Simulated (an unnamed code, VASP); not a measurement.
**Ta3N4 in VASP and in the unnamed code**

```xyz
7
Lattice="4.2905 0.0000 0.0000 0.0000 4.2905 0.0000 0.0000 0.0000 5.5338" Properties=species:S:1:pos:R:3 pbc="T T T"
Ta    0.0000    0.0000    0.0000
Ta    0.0000    0.0000    2.7669
Ta    2.1453    2.1453    0.0000
N     1.0482    1.0482    1.3721
N     3.2423    3.2423    1.3721
N     3.2423    1.0482    4.1617
N     1.0482    3.2423    4.1617
```

Change from the starting cell: species swapped into the Ti4H3 type (P-42m, No. 111).

Alike in both runs: functional PBE; k mesh 4 × 4 × 4; occupations gaussian, width 0.1 eV; no spin polarisation.

The unnamed code relaxed the structure, and its values are those at the end. VASP's run is a single point on that final structure, the one shown.

|  | VASP | unnamed code |
| --- | --- | --- |
| version | VASP 6.6.1 | unnamed code |
| potentials or method | VASP PAW PBE potentials, release 64 (Ta_pv, N) | scalar-relativistic, plane waves, PAW |
| plane-wave cutoff (eV) | 520 | 420 |
| valence electrons in the cell | 53 | 59 |

```tsv
	VASP	unnamed code	unnamed code less VASP
gap on the k mesh at the Fermi level (eV)	none	none	-
pressure (GPa)	0.4	-0.2	-0.56
rms of the force components (eV/Å)	0.015	0.023	+0.0079
```

A gap of «none» marks a metal or a gap that the smearing closes. With one functional, cell and mesh, what is left measures potentials, basis and numerics. VASP's potentials hold 53 valence electrons a cell and the unnamed code's 59, so a difference there can come from the potentials and not from the codes.

The k mesh is coarse, so the values compare programs but aren't converged. Neither program's run includes spin-orbit coupling.

Run times:

|  | VASP | unnamed code |
| --- | --- | --- |
| wall time | not given | 48 s |
| run on | 1 core | 1 thread |
| processor | AMD EPYC 7R13 (Zen 3) | Intel Xeon Platinum 8488C (Sapphire Rapids) |
| launch command | `mpirun -np 1 vasp_std > vasp.out` | `dft run input.yaml --threads 1 --pin off --max-ram 2560MiB --backend cpu --events-out ev --progress --plain --runs-dir out` |

Each run was timed once on a shared host, so it is rough. The unnamed code's time covers its whole relaxation, of 12 steps. The unnamed code was a development build.
